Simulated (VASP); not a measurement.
## IrRh5: single point with PBE

The system is IrRh5.

```
CELL_PARAMETERS angstrom
2.81837 0.00000 0.00000
-1.40918 2.44078 0.00000
0.00000 0.00000 13.59732
ATOMIC_POSITIONS crystal
Ir 0.66667 0.33333 0.50000
Rh 0.33333 0.66667 0.66487
Rh 0.33333 0.66667 0.00000
Rh 0.33333 0.66667 0.33513
Rh 0.66667 0.33333 0.83348
Rh 0.66667 0.33333 0.16652
```

| Property | Result |
| --- | --- |
| Program | VASP 6.6.1 |
| Task | single point |
| Functional | PBE |
| Potentials or basis | VASP PAW PBE potentials, release 64 (Ir, Rh_pv) |
| Cutoff | 520 eV |
| k mesh | 18 × 18 × 4 |
| Occupations | gaussian, width 0.1 eV |
| Spin | no spin polarisation |
| Dipole correction | no |
| Further INCAR settings | ALGO = Fast; EDIFF = 1e-07; NBANDS = 51 |

```
Pressure               : -19.8 GPa
Largest force          : 0.014 eV/Å
Band gap on the k mesh : zero (bands 42 and 43 overlap by 1.79 eV)
```

Forces on the atoms (eV/Å):
```
Ir   0.000  0.000  0.000
Rh   0.000  0.000  0.014
Rh   0.000  0.000  0.000
Rh   0.000  0.000 -0.014
Rh   0.000  0.000 -0.003
Rh   0.000  0.000  0.003
```

Levels at points of the mesh, in eV from the Fermi level:
```tsv
k point	band 39	band 40	band 41	band 42	band 43	band 44
(0.00, 0.00, 0.00)	-1.68	-1.68	-0.91	-0.91	-0.88	-0.88
(0.50, 0.00, 0.00)	0.42	0.50	0.51	0.52	0.55	0.57
(0.00, 0.00, 0.50)	-1.47	-1.36	-1.36	-0.43	-0.43	-0.35
(0.50, 0.00, 0.50)	0.18	0.38	0.42	0.44	0.50	0.55
```

It took 9.7 min on 1 thread of Intel Xeon 8481C (shared host), peak memory 0.54 GiB.

Caveat: the cell stands under tension; spin-orbit coupling is left out, which moves the levels of the heavy elements.
